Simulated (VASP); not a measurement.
# Ga (Im-3m) in VASP: single point with LDA

Aim: the single point of Ga with LDA.

Everything below comes from runs of VASP 6.6.1. Logs are shortened: lines on timing, memory, paths and dates and some standing lists are left out, and cuts for length are marked.

**1. The cell of the first run**

The structure is cubic, space group Im-3m (No. 229). Conventional cell: a = 2.887 Å, b = 2.887 Å, c = 2.887 Å, α = 90.00°, β = 90.00°, γ = 90.00°. Within 3.3 Å of Ga (site symmetry m-3m) lie 14 Ga at 2.50 to 2.89 Å.

This isn't the form of Ga at room conditions, which is orthorhombic.

**2. Single point, LDA (12.04 Å³/atom)**

The input, INCAR:

```
SYSTEM = Ga
PREC = Accurate
ENCUT = 500
EDIFF = 1E-6
ISMEAR = -1
SIGMA = 0.08
LREAL = .FALSE.
LASPH = .TRUE.
NELM = 120
ALGO = Normal
ISIF = 2
LWAVE = .FALSE.
LCHARG = .TRUE.
LELF = .TRUE.
LVHAR = .TRUE.
NBANDS = 12
GGA_COMPAT = .FALSE.
```

The input, KPOINTS:

```
regular mesh
0
G
  18 18 18
  0 0 0
```

The input, POSCAR:

```
Ga
1.0
   -1.4436931204      1.4436931204      1.4436931204
    1.4436931204     -1.4436931204      1.4436931204
    1.4436931204      1.4436931204     -1.4436931204
Ga
1
Direct
    0.0000000000      0.0000000000      0.0000000000
```

Potentials or basis: VASP PAW LDA potentials, release 64 (Ga_d).

Launch:

```console
$ cat potpaw_LDA.64/Ga_d/POTCAR > POTCAR
$ mpirun -np 1 vasp_std > vasp.out
```

OUTCAR:

```text
SYSTEM = Ga
   PREC = Accurate
   ENCUT = 500
   EDIFF = 1E-6
   ISMEAR = -1
   LREAL = .FALSE.
   LASPH = .TRUE.
   NELM = 120
   ISIF = 2

 ion  position               nearest neighbor table
   1  0.000  0.000  0.000-

  LATTYP: Found a body centered cubic cell.
 ALAT       =     2.8873862408

  Lattice vectors:

 A1 = (  -1.4436931204,   1.4436931204,   1.4436931204)
 A2 = (   1.4436931204,  -1.4436931204,   1.4436931204)
 A3 = (   1.4436931204,   1.4436931204,  -1.4436931204)

Analysis of symmetry for initial positions (statically):
=====================================================================
 Subroutine PRICEL returns:
 Original cell was already a primitive cell.

 Routine SETGRP: Setting up the symmetry group for a
 body centered cubic supercell.

 Subroutine GETGRP returns: Found 48 space group operations
 (whereof 48 operations were pure point group operations)
 out of a pool of 48 trial point group operations.

The static configuration has the point symmetry O_h .

Analysis of symmetry for dynamics (positions and initial velocities):
=====================================================================
 Subroutine PRICEL returns:
 Original cell was already a primitive cell.

 Routine SETGRP: Setting up the symmetry group for a
 body centered cubic supercell.

 Subroutine GETGRP returns: Found 48 space group operations
 (whereof 48 operations were pure point group operations)
 out of a pool of 48 trial point group operations.

The dynamic configuration has the point symmetry O_h .

 Subroutine INISYM returns: Found 48 space group operations
 (whereof 48 operations are pure point group operations),
 and found     1 'primitive' translations

----------------------------------------------------------------------------------------

                                     Primitive cell

  volume of cell :      12.0361

  direct lattice vectors                    reciprocal lattice vectors
    -1.443693120  1.443693120  1.443693120     0.000000000  0.346333991  0.346333991
     1.443693120 -1.443693120  1.443693120     0.346333991  0.000000000  0.346333991
     1.443693120  1.443693120 -1.443693120     0.346333991  0.346333991  0.000000000

  length of vectors
     2.500549835  2.500549835  2.500549835     0.489790227  0.489790227  0.489790227

  position of ions in fractional coordinates (direct lattice)
     0.000000000  0.000000000  0.000000000

  ion indices of the primitive-cell ions
   primitive index   ion index
                 1           1

----------------------------------------------------------------------------------------

 KPOINTS: regular mesh

Automatic generation of k-mesh.
 Grid dimensions read from file:
 generate k-points for:   18   18   18

 Generating k-lattice:

  Cartesian coordinates                     Fractional coordinates (reciprocal lattice)
     0.000000000  0.019240777  0.019240777     0.055555556  0.000000000  0.000000000
     0.019240777  0.000000000  0.019240777     0.000000000  0.055555556  0.000000000
     0.019240777  0.019240777  0.000000000     0.000000000  0.000000000  0.055555556

  Length of vectors
     0.027210568  0.027210568  0.027210568

  Shift w.r.t. Gamma in fractional coordinates (k-lattice)
     0.000000000  0.000000000  0.000000000

 Subroutine IBZKPT returns following result:
 ===========================================

 Found    195 irreducible k-points:

 Following reciprocal coordinates:
            Coordinates               Weight
  0.000000  0.000000  0.000000      1.000000
  0.055556  0.000000  0.000000     12.000000
  0.111111  0.000000  0.000000     12.000000
  0.166667  0.000000  0.000000     12.000000
  0.222222  0.000000  0.000000     12.000000
  0.277778  0.000000  0.000000     12.000000
[... 16 lines left out ...]
  0.333333  0.111111  0.000000     48.000000
  0.388889  0.111111 -0.000000     48.000000
 [... further k-points ...]
   k-points           NKPTS =    195   k-points in BZ     NKDIM =    195   number of bands    NBANDS=     12
   number of dos      NEDOS =    301   number of ions     NIONS =      1
   total plane-waves  NPLWV =   5832
   dimension x,y,z NGX =    18 NGY =   18 NGZ =   18
   dimension x,y,z NGXF=    36 NGYF=   36 NGZF=   36
   ions per type =               1
   NGX,Y,Z   is equivalent  to a cutoff of  11.97, 11.97, 11.97 a.u.
   NGXF,Y,Z  is equivalent  to a cutoff of  23.93, 23.93, 23.93 a.u.
 SYSTEM =  Ga
   PREC   = accura    normal or accurate (medium, high low for compatibility)
   ISTART =      0    job   : 0-new  1-cont  2-samecut
   ICHARG =      2    charge: 1-file 2-atom 10-const
   ISPIN  =      1    spin polarized calculation?
   LNONCOLLINEAR =      F non collinear calculations
   LSORBIT =      F    spin-orbit coupling
   LASPH  =      T    aspherical Exc in radial PAW
   ENCUT  =  500.0 eV  36.75 Ry    6.06 a.u.   4.56  4.56  4.56*2*pi/ulx,y,z
   NELM   =    120;   NELMIN=  2; NELMDL= -5     # of ELM steps
   EDIFF  = 0.1E-05   stopping-criterion for ELM
   LREAL  =      F    real-space projection
   EDIFFG = 0.1E-04   stopping-criterion for IOM
   NSW    =      0    number of steps for IOM
   IBRION =     -1    ionic relax: 0-MD 1-quasi-New 2-CG
   NFREE  =      0    steps in history (QN), initial steepest desc. (CG)
   ISIF   =      2    stress and relaxation
   ISYM   =      2    0-nonsym 1-usesym 2-fastsym
   POTIM  = 0.5000    time-step for ionic-motion
   TEBEG  =    0.0;   TEEND  =   0.0 temperature during run
   PSTRESS=    0.0 pullay stress
   NELECT =      13.0000    total number of electrons
   NUPDOWN=      -1.0000    fix difference up-down
   EMIN   =  10.00;   EMAX   =-10.00  energy-range for DOS
   EFERMI =   0.00;   METHOD = LEGACY
   ISMEAR =    -1;   SIGMA  =   0.08  broadening in eV -4-tet -1-fermi 0-gaus
   EFERMI_NEDOS =   21; number of points for ismear=-14 and -15
   IALGO  =     38    algorithm
   IMIX   =      4    mixing-type and parameters
     AMIX     =   0.40;   BMIX     =  1.00
     AMIX_MAG =   1.60;   BMIX_MAG =  1.00
  volume/ion in A,a.u.               =      12.04        81.22
  Fermi-wavevector in a.u.,A,eV,Ry     =   1.679685  3.174144 38.386664  2.821340
  Thomas-Fermi vector in A             =   2.763553
   LORBIT       =      0    0 simple, 1 ext, 2 COOP (PROOUT), +10 PAW based schemes
   GGA     = CA    functional components
   LHFCALC =     F    Hartree Fock is set to
   AEXX    =    0.0000 exact exchange contribution
   IVDW    =     0    specifies the selected vdW correction
   LEPSILON=     F    determine dielectric tensor
   LRPA    =     F    only Hartree local field effects (RPA)
 non-spin polarized calculation
  energy-cutoff  :      500.00
  volume of cell :       12.04
 maximum number of plane-waves:       321
   NGX =  9   NGY =  9   NGZ =  9

 number of electron      13.0000017 magnetization

 Free energy of the ion-electron system (eV)
  ---------------------------------------------------
  ext. energy  EPLUGINS =         0.00000000
  ---------------------------------------------------
  free energy    TOTEN  =        -2.86618999 eV

  energy without entropy =       -2.86021557  energy(sigma->0) =       -2.86320278

 E-fermi :  10.7077     XC(G=0): -13.8356

 val. band max:       10.6928245815   @ k =   0.2778   0.2778   0.0000
 cond. band min:      10.7168068110   @ k =   0.2778   0.1111   0.1111
 fundamental gap:      0.0239822294
 Fermi energy:        10.7077356080

 k-point     1 :       0.0000    0.0000    0.0000
  band No.  band energies     occupation
      1      -5.3126      2.00000
      2      -5.3126      2.00000
      3      -5.3126      2.00000
      4      -4.7978      2.00000
      5      -4.7978      2.00000
      6      -4.6868      2.00000
      7      29.6573      0.00000
      8      29.6573      0.00000
      9      29.6573      0.00000
     10      31.4197      0.00000
     11      31.4197      0.00000
     12      31.4197      0.00000

 k-point     2 :       0.0556    0.0000    0.0000
  band No.  band energies     occupation
      1      -5.3209      2.00000
      2      -5.3103      2.00000
      3      -5.2888      2.00000
      4      -4.8071      2.00000
      5      -4.7975      2.00000
      6      -4.5691      2.00000
      7      27.9260      0.00000
      8      28.7176      0.00000
      9      29.1547      0.00000
     10      30.4303      0.00000
     11      30.5226      0.00000
     12      31.1974      0.00000

 k-point     3 :       0.1111    0.0000    0.0000
  band No.  band energies     occupation
      1      -5.3448      2.00000
      2      -5.3142      2.00000
      3      -5.2199      2.00000
      4      -4.8321      2.00000
      5      -4.7965      2.00000
      6      -4.2069      2.00000
      7      24.6902      0.00000
      8      27.0950      0.00000
      9      27.8994      0.00000
     10      29.2511      0.00000
     11      29.7114      0.00000
     12      31.3752      0.00000
[... 286 lines left out ...]
 k-point    23 :       0.3333    0.1111    0.0000
  band No.  band energies     occupation
      1      -5.5786      2.00000
      2      -5.5069      2.00000
      3      -4.8567      2.00000
      4      -4.8148      2.00000
      5      -4.6315      2.00000
      6       1.6228      2.00000
      7      10.1703      1.99759
      8      17.9430      0.00000
      9      21.5317      0.00000
     10      27.3648      0.00000
     11      30.7908      0.00000
     12      34.6314      0.00000

 k-point    24 :       0.3889    0.1111   -0.0000
  band No.  band energies     occupation
      1      -5.6179      2.00000
      2      -5.5337      2.00000
      3      -4.8387      2.00000
      4      -4.8142      2.00000
      5      -4.5644      2.00000
      6       3.3601      2.00000
      7       7.8026      2.00000
      8      17.5720      0.00000
      9      21.1668      0.00000
     10      27.1243      0.00000
     11      30.6358      0.00000
     12      36.0432      0.00000

 [... further k-points ...]

------------------------ aborting loop because EDIFF is reached ----------------------------------------

  FORCE on cell =-STRESS in cart. coord.  units (eV):
  Direction    XX          YY          ZZ          XY          YZ          ZX
  --------------------------------------------------------------------------------------
  -------------------------------------------------------------------------------------
  Total        4.3351811      4.3351811      4.3351811     -0.0000000      0.0000000     -0.0000000
  in kB      577.0762152    577.0762152    577.0762152     -0.0000000      0.0000000     -0.0000000
  external PRESSURE =     577.0762152 kB  Pullay stress =       0.0000000 kB

 VOLUME and BASIS-vectors are now :
 -----------------------------------------------------------------------------
  energy-cutoff  :      500.00
  volume of cell :       12.04
      direct lattice vectors                 reciprocal lattice vectors
    -1.443693120  1.443693120  1.443693120     0.000000000  0.346333991  0.346333991
     1.443693120 -1.443693120  1.443693120     0.346333991  0.000000000  0.346333991
     1.443693120  1.443693120 -1.443693120     0.346333991  0.346333991  0.000000000

 POSITION                                       TOTAL-FORCE (eV/Angst)
 -----------------------------------------------------------------------------------
      0.00000      0.00000      0.00000        -0.000000     -0.000000      0.000000
 -----------------------------------------------------------------------------------
    total drift:                                0.000000      0.000000      0.000000

  FREE ENERGIE OF THE ION-ELECTRON SYSTEM (eV)
  ---------------------------------------------------
  free  energy   TOTEN  =        -2.8661899854 eV

  energy  without entropy=       -2.8602155718  energy(sigma->0) =       -2.86320278
```

Run time: 32 s. Hardware: 1 thread of Intel Xeon 8481C, shared host; peak memory 0.13 GiB.

Results:

```
Free energy            : -2.8662 eV
Pressure               : 57.7 GPa
Band gap on the k mesh : zero (an odd number of electrons rules out a gap without spin polarisation)
```

Caveat: the cell stands under pressure.

The gap in the log of VASP goes by the Fermi energy; the results here count the filled bands.